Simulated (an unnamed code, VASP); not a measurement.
## One calculation of Ru2S3, two programs

```xyz
5
Lattice="3.5639 0.0000 0.0000 -1.7819 3.0864 0.0000 0.0000 0.0000 7.4373" Properties=species:S:1:pos:R:3 pbc="T T T"
Ru    0.0000    0.0000    2.2156
Ru    0.0000    0.0000    5.2216
S     1.7819    1.0288    1.2350
S     1.7819    1.0288    6.2023
S     0.0000    2.0576    3.7186
```

Alike in both runs: functional PBE; k mesh 12 × 12 × 4; occupations gaussian, width 0.1 eV; no spin polarisation.

The unnamed code relaxed the structure, and its values are those at the end. VASP's run is a single point on that final structure, the one shown.

|  | VASP | unnamed code |
| --- | --- | --- |
| version | VASP 6.6.1 | unnamed code |
| potentials or method | VASP PAW PBE potentials, release 64 (Ru_pv, S) | scalar-relativistic, plane waves, PAW |
| plane-wave cutoff (eV) | 520 | 420 |
| valence electrons in the cell | 46 | 50 |

The unnamed code gave:

* gap on the k mesh at the Fermi level (eV): none
* pressure (GPa): 0.0
* rms of the force components (eV/Å): 0.001

Q: Estimate VASP's values.

A: gap on the k mesh at the Fermi level (eV): none; pressure (GPa): -0.1; rms of the force components (eV/Å): 0.006.

A gap of «none» marks a metal or a gap that the smearing closes. The functional is the same, so the differences come from potentials, cutoffs and numerics. VASP's potentials hold 46 valence electrons a cell and the unnamed code's 50, so a difference there can come from the potentials and not from the codes.

Cost of the runs:

- unnamed code: 140 s of wall time on 1 thread of an Arm Neoverse V1, started by `dft run input.yaml --threads 1 --pin off --max-ram 2560MiB --backend cpu --events-out ev --progress --plain --runs-dir out`.

Each run was timed once on a shared host, so it is rough. The unnamed code's time covers its whole relaxation, of 9 steps. The unnamed code was a development build. These times show the scale of the cost.
